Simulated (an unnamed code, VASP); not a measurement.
## Two plane-wave programs on K

```xyz
1
Lattice="4.5808 0.0000 0.0000 -2.2904 3.9671 0.0000 0.0000 0.0000 4.2802" Properties=species:S:1:pos:R:3 pbc="T T T"
K     0.0000    0.0000    0.0000
```

Alike in both runs: task single point; functional r2SCAN; k mesh 6 × 6 × 4; occupations gaussian, width 0.1 eV; no spin polarisation.

|  | VASP | unnamed code |
| --- | --- | --- |
| version | VASP 6.6.1 | unnamed code |
| potentials or method | VASP PAW PBE potentials, release 64 (K_sv) | scalar-relativistic, plane waves, PAW |
| plane-wave cutoff (eV) | 520 | 500 |
| valence electrons in the cell | 9 | 9 |

|  | VASP | unnamed code | unnamed code less VASP |
| --- | --- | --- | --- |
| gap on the k mesh at the Fermi level (eV) | none | none | - |
| pressure (GPa) | 0.0 | 0.0 | +0.02 |
| traceless stress, the component that is largest in VASP (GPa) | -0.27 | -0.27 | -0.001 |

VASP's potentials were made for PBE, not for r2SCAN. A gap of «none» marks a metal or a gap that the smearing closes. The functional is the same, so the differences come from potentials, cutoffs and numerics.

The k mesh is coarse, so the values compare programs but aren't converged.
